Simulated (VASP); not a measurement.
Wanted: the native input for a VASP 6.6.1 run.

- Task: single point
- Functional: PBEsol
- Potentials or basis: VASP PAW PBE potentials, release 64 (Hg, Te)
- Cutoff: 520 eV
- k mesh: 12 × 12 × 8
- Occupations: gaussian, width 0.15 eV
- Spin: no spin polarisation
- Dipole correction: no
- Further INCAR settings: ALGO = Normal; EDIFF = 1e-07; NBANDS = 26

The structure of HgTe lies in POSCAR:

```
HgTe
1.0
    2.9995453784     -3.0001352822      0.0000000000
    2.9995453784      3.0001352822      0.0000000000
    0.0000000000      0.0000000000      6.0086701413
Hg Te
2 2
Direct
    0.2392167614      0.7607832386      0.7500000000
    0.7395802916      0.2604197084      0.2500000000
    0.7665326226      0.2334673774      0.7500000000
    0.2667992076      0.7332007924      0.2500000000
```

This cell differs from its parent crystal: atoms displaced along a vibrational mode.

One way to write it, as run:

INCAR

```
PREC = Accurate ; ENCUT = 520
EDIFF = 1E-7 ; ISMEAR = 0
SIGMA = 0.15 ; LREAL = F
LASPH = T ; NELM = 100
ALGO = Normal ; ISIF = 2
LWAVE = F ; LCHARG = F
GGA = PS ; NBANDS = 26
```

KPOINTS

```
Automatic mesh
0
Gamma
  12 12 8
```

Potentials or basis: VASP PAW PBE potentials, release 64 (Hg, Te).

Command:

```console
$ cat potpaw_PBE.64/Hg/POTCAR potpaw_PBE.64/Te/POTCAR > POTCAR
$ mpirun -np 1 vasp_std > vasp.out
```

Results of the run:

```json
{"Pressure": "0.9 GPa", "Largest force": "0.445 eV/Å", "Band gap on the k mesh": "zero (bands 18 and 19 overlap by 2.72 eV)"}
```

Caveat: the cell differs from its parent crystal (atoms displaced along a vibrational mode); the PAW data sets were made with another functional, which shifts forces and pressure a little; spin-orbit coupling is left out, which moves the levels of the heavy elements.

Wall time 3 min on 1 thread of Intel(R) Xeon(R) 6975P-C (Granite Rapids), on a shared host, peak memory 0.61 GiB.
